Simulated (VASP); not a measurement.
Set up this calculation in VASP 6.6.1, as the native input.

| Quantity | Value |
| --- | --- |
| Task | single point |
| Functional | PBE0 |
| Potentials or basis | VASP PAW PBE potentials, release 64 (Si, O, C) |
| Cutoff | 520 eV |
| k mesh | 2 × 2 × 2, shifted |
| Occupations | fermi-dirac, width 0.05 eV |
| Spin | no spin polarisation |
| Dipole correction | no |
| Grid for exact exchange (PRECFOCK) | Fast |
| Further INCAR settings | ALGO = Normal; EDIFF = 1e-06; NBANDS = 43 |
| Share of exact exchange | 0.25 |

System: Si4CO7 (a cell with a defect).

```
Si O C
1.0
     4.19435    0.00000    0.00000
     0.00000    4.19435    0.00000
     0.00000    0.00000    5.35710
Si O C
4 7 1
Cartesian
  0.0164 0.0047 0.0011
  0.0091 0.0180 2.6907
  2.0927 2.1011 1.3502
  2.0992 2.1142 4.0374
  1.2776 1.2987 5.3480
  2.8919 2.8925 5.3570
  2.9235 2.8936 2.6621
  0.8162 3.3827 1.3420
  0.7952 3.3854 4.0470
  3.4198 0.8242 1.3378
  3.4119 0.7867 4.0420
  1.2611 1.2703 2.6667
```

These files were run (other wordings do the same):

POSCAR

```
Si4CO7
1.0
    4.1943470000      0.0000000000      0.0000000000
    0.0000000000      4.1943470000      0.0000000000
    0.0000000000      0.0000000000      5.3570950000
Si O C
4 7 1
Direct
    0.0038990000      0.0011170000      0.0002080000
    0.0021630000      0.0042830000      0.5022750000
    0.4989450000      0.5009390000      0.2520320000
    0.5004940000      0.5040700000      0.7536550000
    0.3045900000      0.3096260000      0.9983080000
    0.6894850000      0.6896180000      0.9999730000
    0.6970090000      0.6898870000      0.4969390000
    0.1946020000      0.8064910000      0.2505160000
    0.1895900000      0.8071410000      0.7554390000
    0.8153340000      0.1965080000      0.2497160000
    0.8134550000      0.1875510000      0.7545180000
    0.3006580000      0.3028530000      0.4977950000
```

INCAR.step1

```
  ALGO = Normal
  EDIFF = 1E-5
  ENCUT = 520
  GGA = PE
  GGA_COMPAT = False
  ISIF = 2
  ISMEAR = -1
  LASPH = True
  LCHARG = False
  LREAL = False
  LWAVE = True
  NBANDS = 43
  NELM = 120
  PREC = Accurate
  SIGMA = 0.05
```

INCAR.step2

```
  AEXX = 0.25
  ALGO = Normal
  EDIFF = 1E-6
  ENCUT = 520
  GGA = PE
  GGA_COMPAT = False
  ISIF = 2
  ISMEAR = -1
  ISTART = 1
  LASPH = True
  LCHARG = False
  LHFCALC = True
  LREAL = False
  LWAVE = False
  NBANDS = 43
  NELM = 120
  PREC = Accurate
  PRECFOCK = Fast
  SIGMA = 0.05
```

KPOINTS

```
Automatic mesh
0
Gamma
  2 2 2
  0.5 0.5 0.5
```

Potentials or basis: VASP PAW PBE potentials, release 64 (Si, O, C).

Command:

```sh
$ cat potpaw_PBE.64/Si/POTCAR potpaw_PBE.64/O/POTCAR potpaw_PBE.64/C/POTCAR > POTCAR
$ cp INCAR.step1 INCAR
$ mpirun -np 1 vasp_std > vasp.out
$ cp INCAR.step2 INCAR
$ mpirun -np 1 vasp_std > vasp.out
```

It gave:

```json
{"Pressure": "13.1 GPa", "Largest force": "3.004 eV/Å", "Band gap on the k mesh": "3.59 eV"}
```

Caveat: the k points lie up to 0.75 Å⁻¹ apart; the PAW data sets were made with another functional, which shifts forces and pressure a little.

It took 7.1 min on 1 thread of Intel Xeon 8259CL, with other jobs on the host, peak memory 0.21 GiB.
